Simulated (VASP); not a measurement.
Se: single point with PBE

The system is Se.

```xyz
6
Lattice="5.7558 3.3231 1.4958 -5.7558 3.3231 1.4958 0.0000 -6.6462 1.4958" Properties=species:S:1:pos:R:3 pbc="T T T"
Se    0.6800   -4.6297    2.0362
Se    3.6694    2.9038    2.0362
Se   -4.3495    1.7259    2.0362
Se   -0.6800    4.6297    2.4510
Se   -3.6694   -2.9038    2.4510
Se    4.3495   -1.7259    2.4510
```

- Program: VASP 6.6.1
- Task: single point
- Functional: PBE
- Potentials or basis: VASP PAW PBE potentials, release 64 (Se)
- Cutoff: 520 eV
- k mesh: 6 × 6 × 6
- Occupations: fermi-dirac, width 0.01 eV
- Spin: no spin polarisation
- Dipole correction: no
- Further INCAR settings: ALGO = Normal; EDIFF = 1e-06; NBANDS = 27

The pressure is 0.7 GPa and the largest force is 0.106 eV/Å. The band gap on the k mesh is 1.13 eV (least direct gap 1.37 eV).

Forces in eV/Å, atoms in the order of the input:
```
Se   0.086  0.063 -0.002
Se  -0.097  0.043 -0.002
Se   0.011 -0.106 -0.002
Se  -0.086 -0.063  0.002
Se   0.097 -0.043  0.002
Se  -0.011  0.106  0.002
```

Stress tensor (GPa, compression positive):
```
0.42 0.00 0.00
0.00 0.42 0.00
0.00 0.00 1.15
```

Levels at points of the mesh, in eV from the valence-band top:
| k point | band 16 | band 17 | band 18 | band 19 | band 20 | band 21 |
| --- | --- | --- | --- | --- | --- | --- |
| (0.00, 0.00, 0.00) | -0.75 | -0.65 | -0.65 | 1.65 | 1.65 | 2.43 |
| (0.50, 0.00, 0.00) | -0.90 | -0.36 | -0.35 | 1.62 | 1.79 | 2.49 |
| (0.50, 0.50, 0.00) | -1.10 | -0.86 | -0.38 | 1.39 | 1.67 | 2.21 |
| (0.50, 0.50, 0.50) | -1.24 | -1.24 | 0.00 | 1.37 | 1.37 | 1.85 |

Run time: 2.5 min on 1 thread of Intel(R) Xeon(R) Platinum 8488C (Sapphire Rapids), on a shared host, peak memory 0.45 GiB.

Caveat: this functional lacks dispersion, which holds the molecules together, so the pressure and a relaxed volume are unreliable. A k mesh can miss the band edges.
